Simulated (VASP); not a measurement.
# Si3Ge (Fm-3m) in VASP: notebook, part 2 of 2

VASP 6.6.1.

**4. Single point, PBE**

This run uses another cell than the first one, of 15.90 Å³/atom.

The input, INCAR:

```
SYSTEM = Si3Ge
  ALGO = Normal
  EDIFF = 1E-6
  ENCUT = 500
  GGA = PE
  GGA_COMPAT = .False.
  ISIF = 2
  ISMEAR = 0
  LASPH = .True.
  LCHARG = .False.
  LREAL = .False.
  LWAVE = .False.
  NBANDS = 21
  NELM = 120
  PREC = Accurate
  SIGMA = 0.1
```

The input, KPOINTS:

```
k-points
0
Gamma
  12 12 12
  0 0 0
```

The input, POSCAR:

```
Si3Ge
1.0
    0.0000000000      3.1684628946      3.1684628946
    3.1684628946      0.0000000000      3.1684628946
    3.1684628946      3.1684628946      0.0000000000
Si Ge
3 1
Direct
    0.7500000000      0.7500000000      0.7500000000
    0.2500000000      0.2500000000      0.2500000000
    0.0000000000      0.0000000000      0.0000000000
    0.5000000000      0.5000000000      0.5000000000
```

Potentials or basis: VASP PAW PBE potentials, release 64 (Si, Ge_d).

Started as:

```
cat potpaw_PBE.64/Si/POTCAR potpaw_PBE.64/Ge_d/POTCAR > POTCAR
mpirun -np 1 vasp_std > vasp.out
```

OUTCAR:

```text
SYSTEM = Si3Ge
   EDIFF = 1E-6
   ENCUT = 500
   GGA = PE
   ISIF = 2
   ISMEAR = 0
   LASPH = .True.
   LREAL = .False.
   NELM = 120
   PREC = Accurate

 ion  position               nearest neighbor table
   1  0.750  0.750  0.750-   4 2.74   4 2.74   4 2.74   3 2.74   4 2.74   3 2.74   3 2.74   3 2.74

   2  0.250  0.250  0.250-   3 2.74   3 2.74   3 2.74   3 2.74   4 2.74   4 2.74   4 2.74   4 2.74

   3  0.000  0.000  0.000-   1 2.74   1 2.74   1 2.74   1 2.74   2 2.74   2 2.74   2 2.74   2 2.74

   4  0.500  0.500  0.500-   2 2.74   2 2.74   2 2.74   1 2.74   2 2.74   1 2.74   1 2.74   1 2.74

  LATTYP: Found a face centered cubic cell.
 ALAT       =     6.3369257892

  Lattice vectors:

 A1 = (   0.0000000000,   3.1684628946,   3.1684628946)
 A2 = (   3.1684628946,   0.0000000000,   3.1684628946)
 A3 = (   3.1684628946,   3.1684628946,   0.0000000000)

Analysis of symmetry for initial positions (statically):
=====================================================================
 Subroutine PRICEL returns:
[... 173 lines left out ...]

  energy without entropy =      -18.66471583  energy(sigma->0) =      -18.66756475

 E-fermi :   8.7565     XC(G=0): -11.1602

 val. band max:        8.7221335260   @ k =   0.2500   0.0000   0.0000
 cond. band min:       8.7637821424   @ k =  -0.3333   0.1667   0.0000
 fundamental gap:      0.0416486163
 Fermi energy:         8.7565277662

 k-point     1 :       0.0000    0.0000    0.0000
  band No.  band energies     occupation
      1     -15.8811      2.00000
      2     -15.8811      2.00000
      3     -15.8811      2.00000
      4     -15.8672      2.00000
      5     -15.8672      2.00000
      6      -4.9789      2.00000
[... 565 lines left out ...]
     20      15.2268      0.00000
     21      16.4063      0.00000

 [... further k-points ...]

------------------------ aborting loop because EDIFF is reached ----------------------------------------

  FORCE on cell =-STRESS in cart. coord.  units (eV):
  Direction    XX          YY          ZZ          XY          YZ          ZX
  --------------------------------------------------------------------------------------
  -------------------------------------------------------------------------------------
  Total       -0.0283859     -0.0283859     -0.0283859      0.0000000      0.0000000      0.0000000
  in kB       -0.7148878     -0.7148878     -0.7148878      0.0000000      0.0000000      0.0000000
  external PRESSURE =      -0.7148878 kB  Pullay stress =       0.0000000 kB

 VOLUME and BASIS-vectors are now :
 -----------------------------------------------------------------------------
  energy-cutoff  :      500.00
  volume of cell :       63.62
      direct lattice vectors                 reciprocal lattice vectors
     0.000000000  3.168462895  3.168462895    -0.157805225  0.157805225  0.157805225
     3.168462895  0.000000000  3.168462895     0.157805225 -0.157805225  0.157805225
     3.168462895  3.168462895  0.000000000     0.157805225  0.157805225 -0.157805225

 POSITION                                       TOTAL-FORCE (eV/Angst)
 -----------------------------------------------------------------------------------
      4.75269      4.75269      4.75269        -0.000000     -0.000000     -0.000000
      1.58423      1.58423      1.58423         0.000000      0.000000      0.000000
      0.00000      0.00000      0.00000        -0.000000     -0.000000      0.000000
      3.16846      3.16846      3.16846        -0.000000     -0.000000      0.000000
 -----------------------------------------------------------------------------------
    total drift:                                0.000000      0.000000      0.000000

  FREE ENERGIE OF THE ION-ELECTRON SYSTEM (eV)
  ---------------------------------------------------
  free  energy   TOTEN  =       -18.6704136749 eV

  energy  without entropy=      -18.6647158316  energy(sigma->0) =      -18.66756475
```

OSZICAR:

```text
N       E                     dE             d eps       ncg     rms          rms(c)
DAV:   1     0.147601320956E+03    0.14760E+03   -0.11835E+04  3724   0.212E+03
DAV:   2     0.111345536284E+01   -0.14649E+03   -0.13946E+03  3326   0.549E+02
DAV:   3    -0.181968911167E+02   -0.19310E+02   -0.18976E+02  3627   0.988E+01
DAV:   4    -0.187324851812E+02   -0.53559E+00   -0.53465E+00  3677   0.162E+01
DAV:   5    -0.187429871996E+02   -0.10502E-01   -0.10501E-01  3674   0.276E+00    0.412E+00
DAV:   6    -0.186928619991E+02    0.50125E-01   -0.45439E-02  4155   0.271E+00    0.230E+00
DAV:   7    -0.186710373910E+02    0.21825E-01   -0.36491E-02  4038   0.149E+00    0.183E-01
DAV:   8    -0.186704179943E+02    0.61940E-03   -0.28680E-03  4109   0.700E-01    0.114E-01
DAV:   9    -0.186704127721E+02    0.52222E-05   -0.20042E-04  3409   0.920E-02    0.585E-02
DAV:  10    -0.186704144210E+02   -0.16489E-05   -0.11281E-05  3652   0.222E-02    0.120E-02
DAV:  11    -0.186704136749E+02    0.74613E-06   -0.81583E-07  2143   0.528E-03
   1 F= -.18670414E+02 E0= -.18667565E+02  d E =-.569784E-02
```

Wall time 55 s (1 thread of Intel Xeon 8481C, shared host); peak memory 0.25 GiB.

What came out:

- Free energy: -18.6704 eV
- Pressure: -0.1 GPa
- Band gap on the k mesh: zero (bands 13 and 14 overlap by 5.26 eV)

**5. Summary**

| cell | k mesh | gap on the mesh (eV) | pressure (GPa) |
| --- | --- | --- | --- |
| a = 4.364 Å, angles 60.0°, 4 atoms | 6 × 6 × 6 | none | 8.7 |
| a = 4.501 Å, angles 60.0°, 4 atoms | 6 × 6 × 6 | none | 0.1 |
| a = 4.481 Å, angles 60.0°, 4 atoms | 12 × 12 × 12 | none | -0.1 |

Alike in all rows: task single point; level PBE; potentials or basis VASP PAW PBE potentials, release 64 (Si, Ge_d); no spin polarisation; cutoff (eV) 500; smearing gaussian 0.1 eV.

Caveats: the cell stands under pressure (at least some runs).

Total energies depend on the potentials used, so only differences within one code and one set of settings carry meaning.

The gap in the log of VASP goes by the Fermi energy; the results here count the filled bands.